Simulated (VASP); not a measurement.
Set up this calculation in VASP 6.6.1, as the native input.

```yaml
Task: single point
Functional: PBE
Potentials_or_basis: VASP PAW PBE potentials, release 64 (K_sv, F)
Cutoff: 600 eV
k_mesh: 6 × 6 × 6
Occupations: gaussian, width 0.01 eV
Spin: no spin polarisation
Dipole_correction: no
Further_INCAR_settings: ALGO = Normal; EDIFF = 1e-06; NBANDS = 15
```

The structure of KF lies in POSCAR:

```
KF
1.0
    0.0000000000      2.6589605635      2.6589605635
    2.6589605635      0.0000000000      2.6589605635
    2.6589605635      2.6589605635      0.0000000000
K F
1 1
Direct
    0.0000000000      0.0000000000      0.0000000000
    0.5000000000      0.5000000000      0.5000000000
```

These files were run (other wordings do the same):

INCAR

```
PREC = Accurate ; ENCUT = 600
EDIFF = 1E-6 ; ISMEAR = 0
SIGMA = 0.01 ; LREAL = F
LASPH = T ; NELM = 120
ALGO = Normal ; ISIF = 2
LWAVE = F ; LCHARG = T
GGA = PE ; LELF = T
LVHAR = T ; NBANDS = 15
GGA_COMPAT = F
```

KPOINTS

```
Automatic mesh
0
Gamma
  6 6 6
```

Potentials or basis: VASP PAW PBE potentials, release 64 (K_sv, F).

Command:

```sh
$ cat potpaw_PBE.64/K_sv/POTCAR potpaw_PBE.64/F/POTCAR > POTCAR
$ mpirun -np 1 vasp_std > vasp.out
```

Results of the run:

The pressure is 1.9 GPa and the band gap on the k mesh is 6.24 eV.

Wall time 19 s on 1 thread of Intel(R) Xeon(R) Processor (Emerald Rapids), with other jobs on the host, peak memory 0.17 GiB.
